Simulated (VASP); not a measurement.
Input of a VASP 6.6.1 run:

File INCAR:

```
PREC = Accurate
ENCUT = 500
EDIFF = 1E-8
ISMEAR = 0
SIGMA = 0.01
LREAL = F
LASPH = T
NELM = 120
ALGO = Normal
ISIF = 2
LWAVE = F
LCHARG = F
GGA = PE
IBRION = 8
NSW = 1
LEPSILON = T
GGA_COMPAT = F
```

The input KPOINTS:

```
Automatic mesh
0
Gamma
  12 12 12
```

POSCAR

```
BAs
1.0
    0.0000000000      2.3885000000      2.3885000000
    2.3885000000      0.0000000000      2.3885000000
    2.3885000000      2.3885000000      0.0000000000
B As
1 1
Direct
    0.0000000000      0.0000000000      0.0000000000
    0.2500000000      0.2500000000      0.2500000000
```

Potentials or basis: VASP PAW PBE potentials, release 64 (B, As).

Launch:

```bash
$ cat potpaw_PBE.64/B/POTCAR potpaw_PBE.64/As/POTCAR > POTCAR
$ mpirun -np 1 vasp_std > vasp.out
```

Question: What does it give for the electronic dielectric tensor (diagonal)?

Answer: 9.79.

Question: What does it give for the Born charges (mean of the diagonal)?

Answer: B -0.53; As +0.53 e.

Question: What does it give for the highest phonon frequency at Γ, LO-TO splitting left out?

Answer: 696 cm⁻¹.

Phonon frequencies in cm⁻¹ (negative: imaginary):
```csv
q point,frequencies
"(0.000, 0.000, 0.000)",0 0 0 696 696 696
```

Caveat: the cell stands under pressure or tension, which shifts response properties.

Run time: the PBE phonon run behind this took 4.6 min of wall time on one MPI rank of Intel Xeon 8481C. The host was shared with other jobs, which can slow a run.
